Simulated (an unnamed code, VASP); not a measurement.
Two plane-wave programs on Ir

```
Ir
1.0
     0.00000    1.92285    1.92285
     1.92285    0.00000    1.92285
     1.92285    1.92285    0.00000
Ir
1
Cartesian
  0.0000 0.0000 0.0000
```

Alike in both runs: task single point; functional r2SCAN; k mesh 23 × 23 × 23; occupations fermi-dirac, width 0.1 eV; no spin polarisation.

|  | VASP | unnamed code |
| --- | --- | --- |
| version | VASP 6.6.1 | unnamed code |
| potentials or method | VASP PAW PBE potentials, release 64 (Ir_sv_GW) | plane waves (500 eV) with PAW, scalar-relativistic |
| plane-wave cutoff (eV) | 620 | 500 |
| valence electrons in the cell | 17 | 17 |

```tsv
	VASP	unnamed code	unnamed code less VASP
pressure (GPa)	-1.2	-0.3	+0.93
```

VASP's potentials were made for PBE, not for r2SCAN. With one functional, cell and mesh, what is left measures potentials, basis and numerics.

Spin-orbit coupling is off throughout.

How long it took:

|  | VASP | unnamed code |
| --- | --- | --- |
| wall time | not given | 5 s |
| run on | 1 core | 2 threads |
| processor | Intel Xeon Platinum 8375C (Ice Lake) | Arm Neoverse V1 |
| launch command | `mpirun -np 1 vasp_std > vasp.out` | `dft run input.yaml --threads 2 --pin off --max-ram 5120MiB --backend cpu --events-out ev --progress --plain --runs-dir out` |

Each time is that of a single run on a host shared with other jobs, which can slow it. A run may also have computed things that aren't shown. The unnamed code was a development build. These times show the scale of the cost.
